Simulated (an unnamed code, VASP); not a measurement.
# Ti: VASP beside the unnamed code

The input POSCAR:

```
Ti
1.0
   -1.4335455426      1.4335455426      2.1503183139
    1.4335455426     -1.4335455426      2.1503183139
    1.4335455426      1.4335455426     -2.1503183139
Ti
1
Direct
    0.0000000000      0.0000000000      0.0000000000
```

File INCAR.step1:

```
SYSTEM = Ti
PREC = Accurate
ENCUT = 520
ISMEAR = 0
SIGMA = 0.15
LREAL = .FALSE.
LASPH = .TRUE.
NELM = 60
NBANDS = 12
GGA = PE
ALGO = Normal
EDIFF = 1E-4
LWAVE = .TRUE.
LCHARG = .FALSE.
```

The input INCAR.step2:

```
SYSTEM = Ti
PREC = Accurate
ENCUT = 520
EDIFF = 1E-7
ISMEAR = 0
SIGMA = 0.15
LREAL = .FALSE.
LASPH = .TRUE.
NELM = 60
ALGO = Normal
ISIF = 2
LWAVE = .FALSE.
LCHARG = .FALSE.
METAGGA = R2SCAN
LMIXTAU = .TRUE.
NBANDS = 12
ISTART = 1
```

The input KPOINTS:

```
regular mesh
0
G
  22 22 22
  0 0 0
```

Input for the unnamed code:

```yaml
crystal:
  lattice:
    - [-1.4335455426, 1.4335455426, 2.1503183139]
    - [1.4335455426, -1.4335455426, 2.1503183139]
    - [1.4335455426, 1.4335455426, -2.1503183139]
  atoms:
    - { symbol: Ti, position: [0.0, 0.0, 0.0] }
basis:
  ecutwfc: 500
kpoints:
  mp_grid: { grid: [22, 22, 22] }
hamiltonian:
  xc: r2scan
scf:
  occupations: { method: gaussian, width: 0.15 }
output:
  forces: true
  stress: true
  eigenvalues: true
```

Alike in both runs: task single point; functional r2SCAN; k mesh 22 × 22 × 22; occupations gaussian, width 0.15 eV; no spin polarisation.

|  | VASP | unnamed code |
| --- | --- | --- |
| version | VASP 6.6.1 | unnamed code |
| potentials or method | VASP PAW PBE potentials, release 64 (Ti_sv) | scalar-relativistic, plane waves, PAW |
| plane-wave cutoff (eV) | 520 | 500 |
| valence electrons in the cell | 12 | 12 |

VASP gave:

* gap on the k mesh at the Fermi level (eV): none
* pressure (GPa): -1.6
* traceless stress, the component that is largest in VASP (GPa): -1.30

Problem. Which values does the unnamed code return?

Solution. gap on the k mesh at the Fermi level (eV): none; pressure (GPa): -2.0; traceless stress, the component that is largest in VASP (GPa): -1.29.

VASP's potentials were made for PBE, not for r2SCAN. A gap of «none» marks a metal or a gap that the smearing closes. The functional is the same, so the differences come from potentials, cutoffs and numerics.

Run times:

|  | VASP | unnamed code |
| --- | --- | --- |
| wall time | not given | 41 s |
| run on | 1 core | 1 thread |
| processor | Intel Xeon Platinum 8259CL (Skylake/Cascade Lake) | Intel Xeon at 2.5 GHz (Skylake/Cascade Lake) |
| launch command | `mpirun -np 1 vasp_std > vasp.out` | `dft run input.yaml --threads 1 --pin off --max-ram 2560MiB --backend cpu --events-out ev --progress --plain --runs-dir out` |

Each time is that of a single run on a host shared with other jobs, which can slow it. A run may also have computed things that aren't shown. The unnamed code was a development build. These times show the scale of the cost.
